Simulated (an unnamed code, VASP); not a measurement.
## Two plane-wave programs on CoSn3

The input INCAR:

```
PREC     = Accurate       # precision mode
ENCUT    = 520            # plane-wave cutoff, eV
EDIFF    = 1E-6           # SCF threshold, eV
ISMEAR   = 0              # smearing method
SIGMA    = 0.1            # smearing width, eV
LREAL    = False          # projectors in reciprocal space
LASPH    = True           # aspherical terms in the spheres
NELM     = 150            # most SCF steps
ALGO     = Fast           # electronic algorithm
ISIF     = 2              # what is computed and relaxed
LWAVE    = False          # write WAVECAR
LCHARG   = True           # write CHGCAR
ISPIN    = 2              # spin polarisation
MAGMOM   = 0 0 0 2        # initial moments
LORBIT   = 11             # projections on sites
LMAXMIX  = 4              # l up to which the mixer works
GGA      = PE             # functional
LELF     = True           # ELF
LVHAR    = True         
NBANDS   = 38             # bands
```

KPOINTS

```
regular mesh
0
Gamma
  4 4 4
```

POSCAR

```
CoSn3
1.0
    4.2557164470      0.0000000000      0.0000000000
    0.0000000000      4.2557164470      0.0000000000
    0.0000000000      0.0000000000      4.2557164470
Sn Co
3 1
Direct
    0.0000000000      0.5000000000      0.5000000000
    0.5000000000      0.0000000000      0.5000000000
    0.5000000000      0.5000000000      0.0000000000
    0.0000000000      0.0000000000      0.0000000000
```

Input for the unnamed code:

```yaml
crystal:
  lattice:
    - [4.255716447, 0.0, 0.0]
    - [0.0, 4.255716447, 0.0]
    - [0.0, 0.0, 4.255716447]
  atoms:
    - { symbol: Sn, position: [0.0, 0.5, 0.5] }
    - { symbol: Sn, position: [0.5, 0.0, 0.5] }
    - { symbol: Sn, position: [0.5, 0.5, 0.0] }
    - { symbol: Co, position: [0.0, 0.0, 0.0], spin: 2.0 }
basis:
  ecutwfc: 420
kpoints:
  mp_grid: { grid: [4, 4, 4] }
hamiltonian:
  xc: pbe
scf:
  occupations: { method: gaussian, width: 0.1 }
  lower_state_search: "off"
output:
  forces: true
  stress: true
  eigenvalues: true
  populations: true
magnetization:
  spin_polarized: true
```

Alike in both runs: task single point; functional PBE; k mesh 4 × 4 × 4; occupations gaussian, width 0.1 eV; collinear spin.

|  | VASP | unnamed code |
| --- | --- | --- |
| version | VASP 6.6.1 | unnamed code |
| potentials or method | VASP PAW PBE potentials, release 64 (Sn_d, Co), cutoff 520 eV | scalar-relativistic, plane waves, PAW |
| valence electrons in the cell | 51 | 59 |

|  | VASP | unnamed code | unnamed code less VASP |
| --- | --- | --- | --- |
| gap on the k mesh at the Fermi level (eV) | none | none | - |
| pressure (GPa) | 13.8 | 13.8 | +0.04 |
| net moment per atom (μB) | 0.34 | 0.35 | +0.004 |
| size of the moment on the site where the two differ most (μB) | 1.30 | 1.33 | +0.030 |

Site moments also hang on the region over which each program counts them. A gap of «none» marks a metal or a gap that the smearing closes. The functional is the same, so the differences come from potentials, cutoffs and numerics. VASP's potentials hold 51 valence electrons a cell and the unnamed code's 59, so a difference there can come from the potentials and not from the codes.

The k mesh is coarse, so the values compare programs but aren't converged.

Time and hardware:

|  | unnamed code | VASP |
| --- | --- | --- |
| wall time | 7 s | not given |
| run on | 1 thread | 1 core |
| processor | Intel Xeon Platinum 8375C (Ice Lake) | Intel Xeon 6975P-C (Granite Rapids) |
| launch command | `dft run input.yaml --threads 1 --pin off --max-ram 2560MiB --backend cpu --events-out ev --progress --plain --runs-dir out` | `mpirun -np 1 vasp_std > vasp.out` |

Each time is that of a single run on a host shared with other jobs, which can slow it. A run may also have computed things that aren't shown. The unnamed code was a development build.
